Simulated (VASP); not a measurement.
# TiS2 (P-3m1) in VASP: single point with PBE0

Aim: the single point of TiS2 with PBE0.

All numbers are computed with VASP 6.6.1; they aren't measurements. Logs are shortened: lines on timing, memory, paths and dates and some standing lists are left out, and cuts for length are marked.

**1. The cell of the first run**

It takes space group P-3m1 (No. 164, trigonal). Conventional cell: a = 3.411 Å, b = 3.411 Å, c = 5.739 Å, α = 90.00°, β = 90.00°, γ = 120.00°. Ti (site symmetry -3m) has 6 S at 2.42 Å within 3.2 Å. Within 3.2 Å of S (site symmetry 3m) lie 3 Ti at 2.42 Å.

**2. Single point, PBE0**

File POSCAR:

```
TiS2
1.0
    3.4106015645      0.0000000000      0.0000000000
   -1.7053007822      2.9536675970      0.0000000000
    0.0000000000      0.0000000000      5.7387202995
Ti S
1 2
Direct
    0.0000000000      0.0000000000      0.0000000000
    0.3333333333      0.6666666667      0.2449123136
    0.6666666667      0.3333333333      0.7550876864
```

File INCAR.step1:

```
  PREC = Accurate
  ENCUT = 400
  EDIFF = 1E-5
  ISMEAR = -1
  SIGMA = 0.02
  LREAL = F
  LASPH = T
  NELM = 120
  ALGO = Normal
  ISIF = 2
  LWAVE = T
  LCHARG = F
  NBANDS = 19
  GGA = PE
  GGA_COMPAT = F
```

File INCAR.step2:

```
  PREC = Accurate
  ENCUT = 400
  EDIFF = 1E-6
  ISMEAR = -1
  SIGMA = 0.02
  LREAL = F
  LASPH = T
  NELM = 120
  ALGO = Normal
  ISIF = 2
  LWAVE = F
  LCHARG = F
  GGA = PE
  LHFCALC = T
  AEXX = 0.25
  PRECFOCK = Normal
  NBANDS = 19
  ISTART = 1
  GGA_COMPAT = F
```

File KPOINTS:

```
regular mesh
0
Gamma
  6 6 2
```

Potentials or basis: VASP PAW PBE potentials, release 64 (Ti_sv, S).

Started as:

```
$ cat potpaw_PBE.64/Ti_sv/POTCAR potpaw_PBE.64/S/POTCAR > POTCAR
$ cp INCAR.step1 INCAR
$ mpirun -np 1 vasp_std > vasp.out
$ cp INCAR.step2 INCAR
$ mpirun -np 1 vasp_std > vasp.out
```

OUTCAR:

```text
PREC = Accurate
   ENCUT = 400
   EDIFF = 1E-6
   ISMEAR = -1
   LREAL = F
   LASPH = T
   NELM = 120
   ISIF = 2
   GGA = PE
   LHFCALC = T
   AEXX = 0.25
   PRECFOCK = Normal
   ISTART = 1

 ion  position               nearest neighbor table
   1  0.000  0.000  0.000-   2 2.42   3 2.42   2 2.42   3 2.42   3 2.42   2 2.42
   2  0.333  0.667  0.245-   1 2.42   1 2.42   1 2.42
   3  0.667  0.333  0.755-   1 2.42   1 2.42   1 2.42

  LATTYP: Found a hexagonal cell.
 ALAT       =     3.4106015645
 C/A-ratio  =     1.6826123459

  Lattice vectors:

 A1 = (   3.4106015645,   0.0000000000,   0.0000000000)
 A2 = (  -1.7053007822,   2.9536675970,   0.0000000000)
 A3 = (   0.0000000000,   0.0000000000,   5.7387202995)

Analysis of symmetry for initial positions (statically):
=====================================================================
 Subroutine PRICEL returns:
 Original cell was already a primitive cell.

 Routine SETGRP: Setting up the symmetry group for a
 hexagonal supercell.

 Subroutine GETGRP returns: Found 12 space group operations
 (whereof 12 operations were pure point group operations)
 out of a pool of 24 trial point group operations.

The static configuration has the point symmetry D_3d.

Analysis of symmetry for dynamics (positions and initial velocities):
=====================================================================
 Subroutine PRICEL returns:
 Original cell was already a primitive cell.

 Routine SETGRP: Setting up the symmetry group for a
 hexagonal supercell.

 Subroutine GETGRP returns: Found 12 space group operations
 (whereof 12 operations were pure point group operations)
 out of a pool of 24 trial point group operations.

The dynamic configuration has the point symmetry D_3d.

 Subroutine INISYM returns: Found 12 space group operations
 (whereof 12 operations are pure point group operations),
 and found     1 'primitive' translations

----------------------------------------------------------------------------------------

                                     Primitive cell

[... 80 lines left out ...]
   NELM   =    120;   NELMIN=  2; NELMDL=  0     # of ELM steps
   EDIFF  = 0.1E-05   stopping-criterion for ELM
   LREAL  =      F    real-space projection
   EDIFFG = 0.1E-04   stopping-criterion for IOM
   NSW    =      0    number of steps for IOM
   IBRION =     -1    ionic relax: 0-MD 1-quasi-New 2-CG
   NFREE  =      0    steps in history (QN), initial steepest desc. (CG)
   ISIF   =      2    stress and relaxation
   ISYM   =      3    0-nonsym 1-usesym 2-fastsym
   POTIM  = 0.5000    time-step for ionic-motion
   TEBEG  =    0.0;   TEEND  =   0.0 temperature during run
   PSTRESS=    0.0 pullay stress
   NELECT =      24.0000    total number of electrons
   NUPDOWN=      -1.0000    fix difference up-down
   EMIN   =  10.00;   EMAX   =-10.00  energy-range for DOS
   EFERMI =   0.00;   METHOD = LEGACY
   ISMEAR =    -1;   SIGMA  =   0.02  broadening in eV -4-tet -1-fermi 0-gaus
   EFERMI_NEDOS =   21; number of points for ismear=-14 and -15
   IALGO  =     38    algorithm
   IMIX   =      1    mixing-type and parameters
     AMIX     =   0.40;   BMIX     =  1.00
     AMIX_MAG =   1.60;   BMIX_MAG =  1.00
  volume/ion in A,a.u.               =      19.27       130.04
  Fermi-wavevector in a.u.,A,eV,Ry     =   1.221263  2.307853 20.292877  1.491484
  Thomas-Fermi vector in A             =   2.356452
   LORBIT       =      0    0 simple, 1 ext, 2 COOP (PROOUT), +10 PAW based schemes
   GGA     = PE    functional components
   LHFCALC =     T    Hartree Fock is set to
   PRECFOCK=normal    Normal, Fast or Accurate (Low or Medium for compatibility)
   ENCUT4O =  -1.0   cutoff for four orbital integrals eV
   NKREDX  =     1    reduce k-point grid by
   NKREDY  =     1    reduce k-point grid by
   NKREDZ  =     1    reduce k-point grid by
   AEXX    =    0.2500 exact exchange contribution
   HFSCREEN=    0.0000 screening length (either q_TF or 0.3 A-1)
   HFSCREENC=   0.0000 screening length for correlation (either q_TF or 0.3 A-1)
   ENCUTFOCK=  -1.0 apply spherical cutoff to Coloumb kernel
   IVDW    =     0    specifies the selected vdW correction
   LEPSILON=     F    determine dielectric tensor
   LRPA    =     F    only Hartree local field effects (RPA)
 non-spin polarized calculation
  energy-cutoff  :      400.00
  volume of cell :       57.81
 maximum number of plane-waves:      1074
 NGX is ok and might be reduce to    24

 number of electron      24.0000001 magnetization

 Free energy of the ion-electron system (eV)
  ---------------------------------------------------
  ext. energy  EPLUGINS =         0.00000000
  ---------------------------------------------------
  free energy    TOTEN  =       -26.31591525 eV

  energy without entropy =      -26.31591525  energy(sigma->0) =      -26.31591525

 E-fermi :   5.1405     XC(G=0):  -7.9276

 val. band max:        4.6934524218   @ k =   0.0000   0.0000   0.0000
 cond. band min:       5.9640024120   @ k =   0.5000  -0.0000   0.5000
 fundamental gap:      1.2705499902
 Fermi energy:         5.1405006709

 k-point     1 :       0.0000    0.0000    0.0000
  band No.  band energies     occupation
      1     -58.0681      2.00000
      2     -32.6460      2.00000
      3     -32.5733      2.00000
      4     -32.5733      2.00000
      5     -10.7816      2.00000
      6      -8.9034      2.00000
[... 285 lines left out ...]
      6      -8.6795      2.00000
[... 11 lines left out ...]
     18      14.1672      0.00000
     19      14.1672      0.00000

------------------------ aborting loop because EDIFF is reached ----------------------------------------

  FORCE on cell =-STRESS in cart. coord.  units (eV):
  Direction    XX          YY          ZZ          XY          YZ          ZX
  --------------------------------------------------------------------------------------
  -------------------------------------------------------------------------------------
  Total       -0.2478030     -0.2478030     -0.0524228     -0.0000000      0.0000000     -0.0000000
  in kB       -6.8676697     -6.8676697     -1.4528576     -0.0000000      0.0000000     -0.0000000
  external PRESSURE =      -5.0627324 kB  Pullay stress =       0.0000000 kB

 VOLUME and BASIS-vectors are now :
 -----------------------------------------------------------------------------
  energy-cutoff  :      400.00
  volume of cell :       57.81
      direct lattice vectors                 reciprocal lattice vectors
     3.410601564  0.000000000  0.000000000     0.293203407  0.169281066  0.000000000
    -1.705300782  2.953667597  0.000000000     0.000000000  0.338562132  0.000000000
     0.000000000  0.000000000  5.738720299     0.000000000  0.000000000  0.174254877

 POSITION                                       TOTAL-FORCE (eV/Angst)
 -----------------------------------------------------------------------------------
      0.00000      0.00000      0.00000         0.000000      0.000000      0.000000
     -0.00000      1.96911      1.40548        -0.000000      0.000000     -0.239489
      1.70530      0.98456      4.33324         0.000000     -0.000000      0.239489
 -----------------------------------------------------------------------------------
    total drift:                                0.000000      0.000000      0.000000

  FREE ENERGIE OF THE ION-ELECTRON SYSTEM (eV)
  ---------------------------------------------------
  free  energy   TOTEN  =       -26.3159152535 eV

  energy  without entropy=      -26.3159152535  energy(sigma->0) =      -26.31591525
```

Wall time 27 min (1 thread of Oxide Virtual Turin-like, shared host); peak memory 0.14 GiB.

What came out:

```yaml
Free_energy: -26.3159 eV
Pressure: -0.5 GPa
Largest_force: 0.239 eV/Å
Band_gap_on_the_k_mesh: 1.27 eV (least direct gap 1.79 eV)
```

Forces on the atoms (eV/Å):
```
Ti   0.000  0.000  0.000
S    0.000  0.000 -0.239
S    0.000  0.000  0.239
```

Levels at points of the mesh, in eV from the valence-band top:
```tsv
k point	band 8	band 9	band 10	band 11	band 12	band 13	band 14	band 15	band 16	band 17
(0.00, 0.00, 0.00)	-3.46	-3.46	-0.23	0.00	0.00	1.79	1.79	2.49	4.97	4.97
(0.50, 0.00, 0.00)	-4.45	-3.43	-3.30	-3.05	-1.94	1.52	3.11	3.61	5.21	5.37
(0.00, 0.00, 0.50)	-3.43	-3.43	-2.74	-0.16	-0.16	1.78	1.78	3.08	5.28	5.28
(0.50, 0.00, 0.50)	-5.19	-3.46	-3.37	-1.64	-1.64	1.27	3.09	3.57	4.91	5.82
```

Caveat: the k points lie up to 0.55 Å⁻¹ apart; the PAW data sets were made with another functional, which shifts forces and pressure a little; this functional lacks dispersion, which binds layers or chains, so the pressure and a relaxed spacing across them are unreliable.
